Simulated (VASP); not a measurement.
# InAs (F-43m) in VASP: notebook

InAs is run at these levels: LDA; tasks: single point, relaxation of cell and atoms.

All numbers are computed with VASP 6.6.1; they aren't measurements. Logs are shortened: lines on timing, memory, paths and dates and some standing lists are left out, and cuts for length are marked.

## 1. The cell of the first run

It takes space group F-43m (No. 216, cubic). Conventional cell: a = 5.627 Å, b = 5.627 Å, c = 5.627 Å, α = 90.00°, β = 90.00°, γ = 90.00°. In (site symmetry -43m) has 4 As at 2.44 Å within 3.2 Å. Within 3.2 Å of As (site symmetry -43m) lie 4 In at 2.44 Å.

## 2. Single point, LDA

INCAR reads:

```
ALGO     = Normal         # electronic algorithm
EDIFF    = 1E-6           # SCF threshold, eV
ENCUT    = 520            # plane-wave cutoff, eV
GGA      = CA             # functional
ISIF     = 2              # what is computed and relaxed
ISMEAR   = -1             # smearing method
LASPH    = T              # aspherical terms in the spheres
LCHARG   = T              # write CHGCAR
LELF     = T              # ELF
LREAL    = F              # projectors in reciprocal space
LVHAR    = T            
LWAVE    = F              # write WAVECAR
NBANDS   = 16             # bands
NELM     = 100            # most SCF steps
PREC     = Accurate       # precision mode
SIGMA    = 0.15           # smearing width, eV
```

KPOINTS reads:

```
k-points
0
Gamma
  12 12 12
```

POSCAR reads:

```
InAs
1.0
    0.0000000000      2.8136001820      2.8136001820
    2.8136001820      0.0000000000      2.8136001820
    2.8136001820      2.8136001820      0.0000000000
In As
1 1
Direct
    0.0000000000      0.0000000000      0.0000000000
    0.7500000000      0.7500000000      0.7500000000
```

Potentials or basis: VASP PAW LDA potentials, release 64 (In_d, As).

Command:

```
$ cat potpaw_LDA.64/In_d/POTCAR potpaw_LDA.64/As/POTCAR > POTCAR
$ mpirun -np 1 vasp_std > vasp.out
```

OUTCAR:

```text
EDIFF = 1E-6
   ENCUT = 520
   GGA = CA
   ISIF = 2
   ISMEAR = -1
   LASPH = T
   LREAL = F
   NELM = 100
   PREC = Accurate

 ion  position               nearest neighbor table
   1  0.000  0.000  0.000-   2 2.44   2 2.44   2 2.44   2 2.44
   2  0.750  0.750  0.750-   1 2.44   1 2.44   1 2.44   1 2.44

  LATTYP: Found a face centered cubic cell.
 ALAT       =     5.6272003640

  Lattice vectors:

 A1 = (   0.0000000000,   2.8136001820,   2.8136001820)
 A2 = (   2.8136001820,   0.0000000000,   2.8136001820)
 A3 = (   2.8136001820,   2.8136001820,   0.0000000000)

Analysis of symmetry for initial positions (statically):
=====================================================================
 Subroutine PRICEL returns:
 Original cell was already a primitive cell.

 Routine SETGRP: Setting up the symmetry group for a
 face centered cubic supercell.

 Subroutine GETGRP returns: Found 24 space group operations
 (whereof 24 operations were pure point group operations)
 out of a pool of 48 trial point group operations.

The static configuration has the point symmetry T_d .

Analysis of symmetry for dynamics (positions and initial velocities):
=====================================================================
 Subroutine PRICEL returns:
 Original cell was already a primitive cell.

 Routine SETGRP: Setting up the symmetry group for a
 face centered cubic supercell.

 Subroutine GETGRP returns: Found 24 space group operations
 (whereof 24 operations were pure point group operations)
 out of a pool of 48 trial point group operations.

The dynamic configuration has the point symmetry T_d .

 Subroutine INISYM returns: Found 24 space group operations
 (whereof 24 operations are pure point group operations),
 and found     1 'primitive' translations

----------------------------------------------------------------------------------------

                                     Primitive cell

  volume of cell :      44.5469

  direct lattice vectors                    reciprocal lattice vectors
     0.000000000  2.813600182  2.813600182    -0.177708263  0.177708263  0.177708263
     2.813600182  0.000000000  2.813600182     0.177708263 -0.177708263  0.177708263
     2.813600182  2.813600182  0.000000000     0.177708263  0.177708263 -0.177708263

  length of vectors
     3.979031536  3.979031536  3.979031536     0.307799740  0.307799740  0.307799740

  position of ions in fractional coordinates (direct lattice)
     0.000000000  0.000000000  0.000000000
     0.750000000  0.750000000  0.750000000

  ion indices of the primitive-cell ions
   primitive index   ion index
                 1           1
                 2           2

----------------------------------------------------------------------------------------

 KPOINTS: k-points

Automatic generation of k-mesh.
 Grid dimensions read from file:
 generate k-points for:   12   12   12

 Generating k-lattice:

  Cartesian coordinates                     Fractional coordinates (reciprocal lattice)
    -0.014809022  0.014809022  0.014809022     0.083333333  0.000000000  0.000000000
     0.014809022 -0.014809022  0.014809022     0.000000000  0.083333333  0.000000000
     0.014809022  0.014809022 -0.014809022     0.000000000  0.000000000  0.083333333

  Length of vectors
     0.025649978  0.025649978  0.025649978

  Shift w.r.t. Gamma in fractional coordinates (k-lattice)
     0.000000000  0.000000000  0.000000000

 Subroutine IBZKPT returns following result:
 ===========================================

 Found     72 irreducible k-points:

 Following reciprocal coordinates:
            Coordinates               Weight
  0.000000  0.000000  0.000000      1.000000
  0.083333  0.000000  0.000000      8.000000
  0.166667  0.000000  0.000000      8.000000
  0.250000  0.000000  0.000000      8.000000
  0.333333  0.000000  0.000000      8.000000
  0.416667  0.000000  0.000000      8.000000
[... 16 lines left out ...]
  0.500000  0.166667  0.000000     24.000000
 -0.416667  0.166667  0.000000     24.000000
 [... further k-points ...]
   k-points           NKPTS =     72   k-points in BZ     NKDIM =     72   number of bands    NBANDS=     16
   number of dos      NEDOS =    301   number of ions     NIONS =      2
   total plane-waves  NPLWV =  27000
   dimension x,y,z NGX =    30 NGY =   30 NGZ =   30
   dimension x,y,z NGXF=    60 NGYF=   60 NGZF=   60
   ions per type =               1   1
   NGX,Y,Z   is equivalent  to a cutoff of  12.53, 12.53, 12.53 a.u.
   NGXF,Y,Z  is equivalent  to a cutoff of  25.07, 25.07, 25.07 a.u.
 SYSTEM =  unknown system
   PREC   = accura    normal or accurate (medium, high low for compatibility)
   ISTART =      0    job   : 0-new  1-cont  2-samecut
   ICHARG =      2    charge: 1-file 2-atom 10-const
   ISPIN  =      1    spin polarized calculation?
   LNONCOLLINEAR =      F non collinear calculations
   LSORBIT =      F    spin-orbit coupling
   LASPH  =      T    aspherical Exc in radial PAW
   ENCUT  =  520.0 eV  38.22 Ry    6.18 a.u.   7.40  7.40  7.40*2*pi/ulx,y,z
   NELM   =    100;   NELMIN=  2; NELMDL= -5     # of ELM steps
   EDIFF  = 0.1E-05   stopping-criterion for ELM
   LREAL  =      F    real-space projection
   EDIFFG = 0.1E-04   stopping-criterion for IOM
   NSW    =      0    number of steps for IOM
   IBRION =     -1    ionic relax: 0-MD 1-quasi-New 2-CG
   NFREE  =      0    steps in history (QN), initial steepest desc. (CG)
   ISIF   =      2    stress and relaxation
   ISYM   =      2    0-nonsym 1-usesym 2-fastsym
   POTIM  = 0.5000    time-step for ionic-motion
   TEBEG  =    0.0;   TEEND  =   0.0 temperature during run
   PSTRESS=    0.0 pullay stress
   NELECT =      18.0000    total number of electrons
   NUPDOWN=      -1.0000    fix difference up-down
   EMIN   =  10.00;   EMAX   =-10.00  energy-range for DOS
   EFERMI =   0.00;   METHOD = LEGACY
   ISMEAR =    -1;   SIGMA  =   0.15  broadening in eV -4-tet -1-fermi 0-gaus
   EFERMI_NEDOS =   21; number of points for ismear=-14 and -15
   IALGO  =     38    algorithm
   IMIX   =      4    mixing-type and parameters
     AMIX     =   0.40;   BMIX     =  1.00
     AMIX_MAG =   1.60;   BMIX_MAG =  1.00
  volume/ion in A,a.u.               =      22.27       150.31
  Fermi-wavevector in a.u.,A,eV,Ry     =   1.210301  2.287137 19.930192  1.464828
  Thomas-Fermi vector in A             =   2.345852
   LORBIT       =      0    0 simple, 1 ext, 2 COOP (PROOUT), +10 PAW based schemes
   GGA     = CA    functional components
   LHFCALC =     F    Hartree Fock is set to
   AEXX    =    0.0000 exact exchange contribution
   IVDW    =     0    specifies the selected vdW correction
   LEPSILON=     F    determine dielectric tensor
   LRPA    =     F    only Hartree local field effects (RPA)
 non-spin polarized calculation
  energy-cutoff  :      520.00
  volume of cell :       44.55
 maximum number of plane-waves:      1243
 NGX is ok and might be reduce to    30

 number of electron      17.9999997 magnetization

 Free energy of the ion-electron system (eV)
  ---------------------------------------------------
  ext. energy  EPLUGINS =         0.00000000
  ---------------------------------------------------
  free energy    TOTEN  =        -8.48871527 eV

  energy without entropy =       -8.48735028  energy(sigma->0) =       -8.48803278

 E-fermi :   7.3559     XC(G=0): -10.3695

 val. band max:        6.8715371970   @ k =   0.0000   0.0000   0.0000
 cond. band min:       7.5712854895   @ k =   0.0000   0.0000   0.0000
 fundamental gap:      0.6997482926
 Fermi energy:         7.3559060868

 k-point     1 :       0.0000    0.0000    0.0000
  band No.  band energies     occupation
      1      -8.1586      2.00000
      2      -8.1586      2.00000
      3      -8.1586      2.00000
      4      -7.9088      2.00000
      5      -7.9088      2.00000
      6      -6.6971      2.00000
[... 8 lines left out ...]
     15      17.1585      0.00000
     16      17.1585      0.00000

 k-point     2 :       0.0833    0.0000    0.0000
  band No.  band energies     occupation
      1      -8.1865      2.00000
      2      -8.1529      2.00000
      3      -8.1529      2.00000
      4      -7.9092      2.00000
      5      -7.9092      2.00000
      6      -6.5853      2.00000
[... 8 lines left out ...]
     15      16.2787      0.00000
     16      16.2787      0.00000

 k-point     3 :       0.1667    0.0000    0.0000
  band No.  band energies     occupation
      1      -8.2525      2.00000
      2      -8.1382      2.00000
      3      -8.1382      2.00000
      4      -7.9094      2.00000
      5      -7.9094      2.00000
      6      -6.2706      2.00000
[... 8 lines left out ...]
     15      15.6724      0.00000
     16      15.7828      0.00000

 k-point     4 :       0.2500    0.0000    0.0000
  band No.  band energies     occupation
      1      -8.3269      2.00000
      2      -8.1203      2.00000
      3      -8.1203      2.00000
      4      -7.9073      2.00000
      5      -7.9073      2.00000
      6      -5.7946      2.00000
[... 8 lines left out ...]
     15      15.6727      0.00000
     16      15.6727      0.00000

 k-point     5 :       0.3333    0.0000    0.0000
  band No.  band energies     occupation
      1      -8.3903      2.00000
      2      -8.1056      2.00000
      3      -8.1056      2.00000
      4      -7.9016      2.00000
      5      -7.9016      2.00000
      6      -5.2161      2.00000
[... 8 lines left out ...]
     15      16.3489      0.00000
     16      16.3489      0.00000

 k-point     6 :       0.4167    0.0000    0.0000
  band No.  band energies     occupation
      1      -8.4319      2.00000
      2      -8.0972      2.00000
      3      -8.0972      2.00000
      4      -7.8950      2.00000
      5      -7.8950      2.00000
      6      -4.6602      2.00000
[... 8 lines left out ...]
     15      17.4684      0.00000
     16      17.4684      0.00000
[... 267 lines left out ...]
 k-point    21 :       0.3333    0.1667    0.0000
  band No.  band energies     occupation
      1      -8.3960      2.00000
      2      -8.0891      2.00000
      3      -8.0797      2.00000
      4      -7.9400      2.00000
      5      -7.8877      2.00000
      6      -5.3015      2.00000
[... 8 lines left out ...]
     15      17.4348      0.00000
     16      17.5554      0.00000

 k-point    22 :       0.4167    0.1667    0.0000
  band No.  band energies     occupation
      1      -8.4346      2.00000
      2      -8.0830      2.00000
      3      -8.0687      2.00000
      4      -7.9334      2.00000
      5      -7.8851      2.00000
      6      -4.7391      2.00000
[... 8 lines left out ...]
     15      17.7477      0.00000
     16      18.3584      0.00000

 k-point    23 :       0.5000    0.1667    0.0000
  band No.  band energies     occupation
      1      -8.4557      2.00000
      2      -8.0815      2.00000
      3      -8.0650      2.00000
      4      -7.9216      2.00000
      5      -7.8880      2.00000
      6      -4.2721      2.00000
[... 8 lines left out ...]
     15      18.1591      0.00000
     16      18.4795      0.00000

 k-point    24 :      -0.4167    0.1667    0.0000
  band No.  band energies     occupation
      1      -8.4560      2.00000
      2      -8.0825      2.00000
      3      -8.0679      2.00000
      4      -7.9102      2.00000
      5      -7.8972      2.00000
      6      -4.1906      2.00000
[... 8 lines left out ...]
     15      17.1304      0.00000
     16      17.6254      0.00000

 [... further k-points ...]

------------------------ aborting loop because EDIFF is reached ----------------------------------------

  FORCE on cell =-STRESS in cart. coord.  units (eV):
  Direction    XX          YY          ZZ          XY          YZ          ZX
  --------------------------------------------------------------------------------------
  -------------------------------------------------------------------------------------
  Total        5.6614951      5.6614951      5.6614951      0.0000000     -0.0000000      0.0000000
  in kB      203.6219391    203.6219391    203.6219391      0.0000000     -0.0000000      0.0000000
  external PRESSURE =     203.6219391 kB  Pullay stress =       0.0000000 kB

 VOLUME and BASIS-vectors are now :
 -----------------------------------------------------------------------------
  energy-cutoff  :      520.00
  volume of cell :       44.55
      direct lattice vectors                 reciprocal lattice vectors
     0.000000000  2.813600182  2.813600182    -0.177708263  0.177708263  0.177708263
     2.813600182  0.000000000  2.813600182     0.177708263 -0.177708263  0.177708263
     2.813600182  2.813600182  0.000000000     0.177708263  0.177708263 -0.177708263

 POSITION                                       TOTAL-FORCE (eV/Angst)
 -----------------------------------------------------------------------------------
      0.00000      0.00000      0.00000        -0.000000     -0.000000     -0.000000
      4.22040      4.22040      4.22040         0.000000      0.000000      0.000000
 -----------------------------------------------------------------------------------
    total drift:                               -0.000000     -0.000000      0.000000

  FREE ENERGIE OF THE ION-ELECTRON SYSTEM (eV)
  ---------------------------------------------------
  free  energy   TOTEN  =        -8.4887152675 eV

  energy  without entropy=       -8.4873502839  energy(sigma->0) =       -8.48803278
```

Wall time 31 s (1 thread of Intel Xeon Platinum 8488C (Sapphire Rapids), shared host); peak memory 0.18 GiB.

Results:

* Free energy: -8.4887 eV
* Pressure: 20.4 GPa
* Band gap on the k mesh: 0.70 eV

Levels at points of the mesh, in eV from the valence-band top:
```tsv
k point	band 7	band 8	band 9	band 10	band 11	band 12
(0.00, 0.00, 0.00)	0.00	0.00	0.00	0.70	3.85	3.85
(0.50, 0.00, 0.00)	-7.15	-1.38	-1.38	1.29	4.66	4.66
(0.50, 0.50, 0.00)	-7.00	-3.20	-3.20	1.00	1.87	10.53
```

Caveat: the cell stands under pressure; semilocal functionals underestimate gaps, and a narrow one can read as zero; spin-orbit coupling is left out, which moves the levels of the heavy elements. A k mesh can miss the band edges.

## 3. Relaxation of cell and atoms, LDA, target pressure 20 GPa, at which the enthalpy is minimised

This run uses another cell than the first one, of 27.36 Å³/atom.

INCAR reads:

```
SYSTEM = InAs
ALGO     = Normal         ! electronic algorithm
EDIFF    = 1E-6           ! SCF threshold, eV
EDIFFG   = -0.001         ! ionic threshold
ENCUT    = 600            ! plane-wave cutoff, eV
GGA      = CA             ! functional
IBRION   = 2              ! ionic algorithm
ISIF     = 3              ! what is computed and relaxed
ISMEAR   = -1             ! smearing method
LASPH    = .TRUE.         ! aspherical terms in the spheres
LCHARG   = .FALSE.        ! write CHGCAR
LREAL    = .FALSE.        ! projectors in reciprocal space
LWAVE    = .FALSE.        ! write WAVECAR
NELM     = 100            ! most SCF steps
NSW      = 80             ! ionic steps
PREC     = Accurate       ! precision mode
PSTRESS  = 200.0        
SIGMA    = 0.15           ! smearing width, eV
```

KPOINTS reads:

```
k-points
0
G
  12 12 12
  0 0 0
```

POSCAR reads:

```
InAs
1.0
    0.0000000000      3.0133041413      3.0133041413
    3.0133041413      0.0000000000      3.0133041413
    3.0133041413      3.0133041413      0.0000000000
In As
1 1
Direct
    0.0000000000      0.0000000000      0.0000000000
    0.7500000000      0.7500000000      0.7500000000
```

Potentials or basis: VASP PAW LDA potentials, release 64 (In_d, As).

Command:

```
$ cat potpaw_LDA.64/In_d/POTCAR potpaw_LDA.64/As/POTCAR > POTCAR
$ mpirun -np 1 vasp_std > vasp.out
```

It took 3.1 min on 1 thread of Intel Xeon Platinum 8488C (Sapphire Rapids), shared host; peak memory 0.23 GiB.

The run converged. Its results:

```
Free energy                                                : -8.5062 eV
Relaxed volume                                             : 22.34 Å³/atom
Relaxed cell                                               : a = 3.983 Å, b = 3.983 Å, c = 3.983 Å, α = 60.00°, β = 60.00°, γ = 60.00°
Space group after relaxing (to 0.1 Å)                      : F-43m (No. 216)
Energy change on relaxing (the run minimises the enthalpy) : +262.4 meV/atom
Ionic steps                                                : 12
Pressure after relaxing                                    : 20.0 GPa
Band gap on the k mesh                                     : 0.69 eV
```

The path:
```tsv
step	energy change (eV)	largest force (eV/Å)	pressure (GPa)	volume (Å³)
1	0.0000	0.0000	0.17	54.72
2	4.8386	0.0000	111.40	32.04
3	0.4209	0.0000	17.25	45.57
4	0.4912	0.0000	19.10	44.96
5	0.5266	0.0000	20.03	44.67
6	0.5236	0.0000	19.97	44.69
7	0.5251	0.0000	20.01	44.68
8	0.5248	0.0000	20.02	44.68
9	0.5242	0.0000	19.98	44.69
10	0.5245	0.0000	19.98	44.68
11	0.5246	0.0000	19.99	44.68
12	0.5247	0.0000	20.00	44.68
```

Final structure:
```
CELL_PARAMETERS angstrom
0.00000 2.81643 2.81643
2.81643 0.00000 2.81643
2.81643 2.81643 0.00000
ATOMIC_POSITIONS crystal
In 0.00000 0.00000 0.00000
As 0.75000 0.75000 0.75000
```

Levels at points of the mesh, in eV from the valence-band top:
```tsv
k point	band 7	band 8	band 9	band 10	band 11	band 12
(0.00, 0.00, 0.00)	0.00	0.00	0.00	0.68	3.85	3.85
(0.50, 0.00, 0.00)	-7.13	-1.37	-1.37	1.28	4.66	4.66
(0.50, 0.50, 0.00)	-6.98	-3.19	-3.19	1.01	1.87	10.51
```

Caveat: the cell is relaxed towards a set pressure, so the run minimises the enthalpy, not the energy; the volume moved by over 15 % at a fixed basis, so the end points are rough; semilocal functionals underestimate gaps, and a narrow one can read as zero; spin-orbit coupling is left out, which moves the levels of the heavy elements. Zero-point motion and thermal expansion aren't in these numbers.
